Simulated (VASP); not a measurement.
# PbS (Fm-3m) in VASP: single point with PBE

Aim: the single point of PbS with PBE.

Everything below comes from runs of VASP 6.6.1. Logs are shortened: lines on timing, memory, paths and dates and some standing lists are left out, and cuts for length are marked.

### 1 The cell of the first run

Symmetry: Fm-3m, No. 225, cubic system. Conventional cell: a = 5.930 Å, b = 5.930 Å, c = 5.930 Å, α = 90.00°, β = 90.00°, γ = 90.00°. Pb (site symmetry m-3m) has 6 S at 2.96 Å within 3.9 Å. Within 3.9 Å of S (site symmetry m-3m) lie 6 Pb at 2.96 Å.

### 2 Single point, PBE, non-collinear spin, zero start, spin-orbit coupling

INCAR reads:

```
SYSTEM = PbS
PREC     = Accurate       ! precision mode
ENCUT    = 500            ! plane-wave cutoff, eV
EDIFF    = 1E-6           ! SCF threshold, eV
ISMEAR   = -1             ! smearing method
SIGMA    = 0.01           ! smearing width, eV
LREAL    = .False.        ! projectors in reciprocal space
LASPH    = .True.         ! aspherical terms in the spheres
NELM     = 200            ! most SCF steps
ALGO     = Normal         ! electronic algorithm
ISIF     = 2              ! what is computed and relaxed
LWAVE    = .False.        ! write WAVECAR
LCHARG   = .True.         ! write CHGCAR
MAGMOM   = 0 0 0 0 0 0    ! initial moments
LORBIT   = 11             ! projections on sites
LSORBIT  = .True.         ! spin-orbit coupling
GGA_COMPAT= .False.      
LORBMOM  = .True.       
GGA      = PE             ! functional
LVHAR    = .True.       
NBANDS   = 32             ! bands
ISYM     = -1           
KPAR     = 1
```

KPOINTS reads:

```
explicit points
512
Reciprocal
  0.06250000   0.06250000   0.06250000 1
  0.06250000   0.06250000   0.18750000 1
  0.06250000   0.06250000   0.31250000 1
  0.06250000   0.06250000   0.43750000 1
  0.06250000   0.06250000   0.56250000 1
  0.06250000   0.06250000   0.68750000 1
[... 504 lines left out ...]
  0.93750000   0.93750000   0.81250000 1
  0.93750000   0.93750000   0.93750000 1
```

POSCAR reads:

```
PbS
1.0
    0.0000000000      2.9650000000      2.9650000000
    2.9650000000      0.0000000000      2.9650000000
    2.9650000000      2.9650000000      0.0000000000
Pb S
1 1
Direct
    0.0000000000      0.0000000000      0.0000000000
    0.5000000000      0.5000000000      0.5000000000
```

Potentials or basis: VASP PAW PBE potentials, release 64 (Pb_d, S).

On the command line:

```
> cat potpaw_PBE.64/Pb_d/POTCAR potpaw_PBE.64/S/POTCAR > POTCAR
> mpirun -np 4 vasp_ncl > vasp.out
```

OUTCAR:

```text
SYSTEM = PbS
   PREC = Accurate
   ENCUT = 500
   EDIFF = 1E-6
   ISMEAR = -1
   LREAL = .False.
   LASPH = .True.
   NELM = 200
   ISIF = 2
   LORBIT = 11
   LSORBIT = .True.
   GGA = PE
   ISYM = -1

 ion  position               nearest neighbor table
   1  0.000  0.000  0.000-   2 2.96   2 2.96   2 2.96   2 2.96   2 2.96   2 2.96
   2  0.500  0.500  0.500-   1 2.96   1 2.96   1 2.96   1 2.96   1 2.96   1 2.96

IMPORTANT INFORMATION: All symmetrisations will be switched off!
NOSYMM: (Re-)initialisation of all symmetry stuff for point group C_1.

----------------------------------------------------------------------------------------

                                     Primitive cell

  volume of cell :      52.1320

  direct lattice vectors                    reciprocal lattice vectors
     0.000000000  2.965000000  2.965000000    -0.168634064  0.168634064  0.168634064
     2.965000000  0.000000000  2.965000000     0.168634064 -0.168634064  0.168634064
     2.965000000  2.965000000  0.000000000     0.168634064  0.168634064 -0.168634064

  length of vectors
     4.193143212  4.193143212  4.193143212     0.292082767  0.292082767  0.292082767

  position of ions in fractional coordinates (direct lattice)
     0.000000000  0.000000000  0.000000000
     0.500000000  0.500000000  0.500000000

  ion indices of the primitive-cell ions
   primitive index   ion index
                 1           1
                 2           2

----------------------------------------------------------------------------------------

 KPOINTS: explicit points

Read explicit list of k-points.

 Found    512 k-points:

 Following reciprocal coordinates:
            Coordinates               Weight
  0.062500  0.062500  0.062500      0.001953
  0.062500  0.062500  0.187500      0.001953
  0.062500  0.062500  0.312500      0.001953
  0.062500  0.062500  0.437500      0.001953
  0.062500  0.062500  0.562500      0.001953
  0.062500  0.062500  0.687500      0.001953
[... 16 lines left out ...]
  0.062500  0.312500  0.812500      0.001953
  0.062500  0.312500  0.937500      0.001953
 [... further k-points ...]
   k-points           NKPTS =    512   k-points in BZ     NKDIM =    512   number of bands    NBANDS=     32
   number of dos      NEDOS =    301   number of ions     NIONS =      2
   total plane-waves  NPLWV =  32768
   dimension x,y,z NGX =    32 NGY =   32 NGZ =   32
   dimension x,y,z NGXF=    64 NGYF=   64 NGZF=   64
   ions per type =               1   1
   NGX,Y,Z   is equivalent  to a cutoff of  12.69, 12.69, 12.69 a.u.
   NGXF,Y,Z  is equivalent  to a cutoff of  25.37, 25.37, 25.37 a.u.
 SYSTEM =  PbS
   PREC   = accura    normal or accurate (medium, high low for compatibility)
   ISTART =      0    job   : 0-new  1-cont  2-samecut
   ICHARG =      2    charge: 1-file 2-atom 10-const
   ISPIN  =      1    spin polarized calculation?
   LNONCOLLINEAR =      T non collinear calculations
   LSORBIT =      T    spin-orbit coupling
   LASPH  =      T    aspherical Exc in radial PAW
   ENCUT  =  500.0 eV  36.75 Ry    6.06 a.u.   7.65  7.65  7.65*2*pi/ulx,y,z
   NELM   =    200;   NELMIN=  2; NELMDL= -5     # of ELM steps
   EDIFF  = 0.1E-05   stopping-criterion for ELM
   LREAL  =      F    real-space projection
   EDIFFG = 0.1E-04   stopping-criterion for IOM
   NSW    =      0    number of steps for IOM
   IBRION =     -1    ionic relax: 0-MD 1-quasi-New 2-CG
   NFREE  =      0    steps in history (QN), initial steepest desc. (CG)
   ISIF   =      2    stress and relaxation
   ISYM   =     -1    0-nonsym 1-usesym 2-fastsym
   POTIM  = 0.5000    time-step for ionic-motion
   TEBEG  =    0.0;   TEEND  =   0.0 temperature during run
   PSTRESS=    0.0 pullay stress
   NELECT =      20.0000    total number of electrons
   NUPDOWN=      -1.0000    fix difference up-down
   EMIN   =  10.00;   EMAX   =-10.00  energy-range for DOS
   EFERMI =   0.00;   METHOD = LEGACY
   ISMEAR =    -1;   SIGMA  =   0.01  broadening in eV -4-tet -1-fermi 0-gaus
   EFERMI_NEDOS =   21; number of points for ismear=-14 and -15
   IALGO  =     38    algorithm
   IMIX   =      4    mixing-type and parameters
     AMIX     =   0.40;   BMIX     =  1.00
     AMIX_MAG =   1.60;   BMIX_MAG =  1.00
  volume/ion in A,a.u.               =      26.07       175.90
  Fermi-wavevector in a.u.,A,eV,Ry     =   1.189552  2.247928 19.252709  1.415034
  Thomas-Fermi vector in A             =   2.325657
   LORBIT       =     11    0 simple, 1 ext, 2 COOP (PROOUT), +10 PAW based schemes
[... 24 lines left out ...]
  free energy    TOTEN  =        -9.13463702 eV

  energy without entropy =       -9.13463702  energy(sigma->0) =       -9.13463702

 E-fermi :   5.7802     XC(G=0):  -9.6832

 val. band max:        5.5162975115   @ k =   0.4375   0.4375   0.4375
 cond. band min:       6.1540721017   @ k =   0.4375   0.4375   0.4375
 fundamental gap:      0.6377745902
 Fermi energy:         5.7801628560

 k-point     1 :       0.0625    0.0625    0.0625
  band No.  band energies     occupation
      1     -12.4637      1.00000
      2     -12.4637      1.00000
      3     -12.4623      1.00000
      4     -12.4623      1.00000
      5      -9.9169      1.00000
      6      -9.9169      1.00000
[... 829 lines left out ...]
     31      15.3704      0.00000
     32      15.3704      0.00000

 [... further k-points ...]

------------------------ aborting loop because EDIFF is reached ----------------------------------------

  FORCE on cell =-STRESS in cart. coord.  units (eV):
  Direction    XX          YY          ZZ          XY          YZ          ZX
  --------------------------------------------------------------------------------------
  -------------------------------------------------------------------------------------
  Total        0.6298899      0.6298841      0.6298864     -0.0007803     -0.0007829     -0.0007819
  in kB       19.3584741     19.3582958     19.3583665     -0.0239807     -0.0240609     -0.0240300
  external PRESSURE =      19.3583788 kB  Pullay stress =       0.0000000 kB

 VOLUME and BASIS-vectors are now :
 -----------------------------------------------------------------------------
  energy-cutoff  :      500.00
  volume of cell :       52.13
      direct lattice vectors                 reciprocal lattice vectors
     0.000000000  2.965000000  2.965000000    -0.168634064  0.168634064  0.168634064
     2.965000000  0.000000000  2.965000000     0.168634064 -0.168634064  0.168634064
     2.965000000  2.965000000  0.000000000     0.168634064  0.168634064 -0.168634064

 POSITION                                       TOTAL-FORCE (eV/Angst)
 -----------------------------------------------------------------------------------
      0.00000      0.00000      0.00000         0.000001     -0.000001     -0.000001
      2.96500      2.96500      2.96500        -0.000001      0.000001      0.000001
 -----------------------------------------------------------------------------------
    total drift:                                0.000001     -0.000003     -0.000001

  FREE ENERGIE OF THE ION-ELECTRON SYSTEM (eV)
  ---------------------------------------------------
  free  energy   TOTEN  =        -9.1346370160 eV

  energy  without entropy=       -9.1346370160  energy(sigma->0) =       -9.13463702

 orbital moment (x)

 # of ion     p       d       tot
 ----------------------------------------
  1        -0.000   0.000  -0.000
  2        -0.000   0.000  -0.000
 ----------------------------------------
           -0.000   0.000  -0.000

 orbital moment (y)

 # of ion     p       d       tot
 ----------------------------------------
  1        -0.000   0.000  -0.000
  2         0.000   0.000   0.000
 ----------------------------------------
           -0.000   0.000   0.000

 orbital moment (z)

 # of ion     p       d       tot
 ----------------------------------------
  1         0.000  -0.000   0.000
  2         0.000   0.000   0.000
 ----------------------------------------
            0.000  -0.000   0.000

 Spin-Orbit-Coupling matrix elements

 Ion:    1  E_soc:     -0.7911457
 l=   1
     0.0000000    -0.0651458    -0.0651458
    -0.0651458     0.0000000    -0.0651458
    -0.0651458    -0.0651458     0.0000000
 l=   2
     0.0000000    -0.0134531     0.0000000    -0.0134531    -0.0532588
    -0.0134531     0.0000000    -0.0399441    -0.0134531    -0.0133147
     0.0000000    -0.0399441     0.0000000    -0.0399441     0.0000000
    -0.0134531    -0.0134531    -0.0399441     0.0000000    -0.0133147
    -0.0532588    -0.0133147     0.0000000    -0.0133147     0.0000000
 l=   3
     0.0000000     0.0000000     0.0000000     0.0000000     0.0000000     0.0000000     0.0000000
     0.0000000     0.0000000     0.0000000     0.0000000     0.0000000     0.0000000     0.0000000
     0.0000000     0.0000000     0.0000000     0.0000000     0.0000000     0.0000000     0.0000000
     0.0000000     0.0000000     0.0000000     0.0000000     0.0000000     0.0000000     0.0000000
     0.0000000     0.0000000     0.0000000     0.0000000     0.0000000     0.0000000     0.0000000
     0.0000000     0.0000000     0.0000000     0.0000000     0.0000000     0.0000000     0.0000000
     0.0000000     0.0000000     0.0000000     0.0000000     0.0000000     0.0000000     0.0000000

 Ion:    2  E_soc:     -0.0041367
 l=   1
     0.0000000    -0.0006894    -0.0006894
    -0.0006894     0.0000000    -0.0006894
    -0.0006894    -0.0006894     0.0000000
 l=   2
     0.0000000     0.0000000     0.0000000     0.0000000     0.0000000
     0.0000000     0.0000000     0.0000000     0.0000000     0.0000000
     0.0000000     0.0000000     0.0000000     0.0000000     0.0000000
     0.0000000     0.0000000     0.0000000     0.0000000     0.0000000
     0.0000000     0.0000000     0.0000000     0.0000000     0.0000000
 l=   3
     0.0000000     0.0000000     0.0000000     0.0000000     0.0000000     0.0000000     0.0000000
     0.0000000     0.0000000     0.0000000     0.0000000     0.0000000     0.0000000     0.0000000
     0.0000000     0.0000000     0.0000000     0.0000000     0.0000000     0.0000000     0.0000000
     0.0000000     0.0000000     0.0000000     0.0000000     0.0000000     0.0000000     0.0000000
     0.0000000     0.0000000     0.0000000     0.0000000     0.0000000     0.0000000     0.0000000
     0.0000000     0.0000000     0.0000000     0.0000000     0.0000000     0.0000000     0.0000000
     0.0000000     0.0000000     0.0000000     0.0000000     0.0000000     0.0000000     0.0000000

 total charge

# of ion       s       p       d       tot
------------------------------------------
    1        1.480   0.526   9.848  11.854
    2        1.353   2.330   0.000   3.683
--------------------------------------------------
tot          2.834   2.856   9.848  15.537

 magnetization (x)

# of ion       s       p       d       tot
------------------------------------------
    1        0.000  -0.000   0.000   0.000
    2        0.000   0.000   0.000   0.000
--------------------------------------------------
tot          0.000   0.000   0.000   0.000

 magnetization (y)

# of ion       s       p       d       tot
------------------------------------------
    1       -0.000  -0.000  -0.000  -0.000
    2       -0.000  -0.000   0.000  -0.000
--------------------------------------------------
tot         -0.000  -0.000  -0.000  -0.000

 magnetization (z)

# of ion       s       p       d       tot
------------------------------------------
    1        0.000  -0.000  -0.000  -0.000
    2       -0.000  -0.000   0.000  -0.000
--------------------------------------------------
tot          0.000  -0.000  -0.000  -0.000
```

It took 4.2 min on 4 MPI ranks of Intel Xeon 6975P-C (Granite Rapids), shared host; peak memory 0.49 GiB.

Results:

| Property | Result |
| --- | --- |
| Free energy | -9.1346 eV |
| Pressure | 1.9 GPa |
| Net moment | 0.00 μB per cell |
| Valence electrons inside the program's atomic spheres | Pb 11.85; S 3.68 |

Moments on the atoms (μB; x, y, z):
```
Pb  0.00 0.00 0.00
S   0.00 0.00 0.00
```
